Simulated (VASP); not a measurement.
Here is a VASP 6.6.1 calculation.

File INCAR:

```
SYSTEM = Ni2H
PREC = Accurate
ENCUT = 600
EDIFF = 1E-6
ISMEAR = -1
SIGMA = 0.1
LREAL = .FALSE.
LASPH = .TRUE.
NELM = 120
ALGO = Normal
ISIF = 2
LWAVE = .FALSE.
LCHARG = .FALSE.
GGA = PS
NBANDS = 18
GGA_COMPAT = .FALSE.
```

Contents of KPOINTS:

```
Automatic mesh
0
G
  11 11 11
  0 0 0
```

The input POSCAR:

```
Ni2H
1.0
    1.2642371800      0.7299076700      4.1420334200
   -1.2642371800      0.7299076700      4.1420334200
    0.0000000000     -1.4598153500      4.1420334200
Ni H
2 1
Direct
    0.7472690500      0.7472690500      0.7472690500
    0.2527309500      0.2527309500      0.2527309500
    0.5000000000      0.5000000000      0.5000000000
```

Potentials or basis: VASP PAW PBE potentials, release 64 (Ni, H).

Run with:

```console
$ cat potpaw_PBE.64/Ni/POTCAR potpaw_PBE.64/H/POTCAR > POTCAR
$ mpirun -np 1 vasp_std > vasp.out
```

Task: What does it give for the pressure?

Result: -1.5 GPa.

Task: What does it give for the band gap on the k mesh?

Result: Zero (an odd number of electrons rules out a gap without spin polarisation).

Task: Estimate the largest force.

Result: 0.025 eV/Å.

Forces in eV/Å, atoms in the order of the input:
```
Ni   0.000  0.000 -0.025
Ni   0.000  0.000  0.025
H    0.000  0.000  0.000
```

Caveat: the PAW data sets were made with another functional, which shifts forces and pressure a little. Spin polarisation is off, so any magnetic state and its effect on volume and gap are missing.

Time and hardware: the PBEsol single point behind this (3 atoms in its input) took 2 min (wall time) on one MPI rank of Intel Xeon (Emerald Rapids). The host was shared with other jobs, which can slow a run.
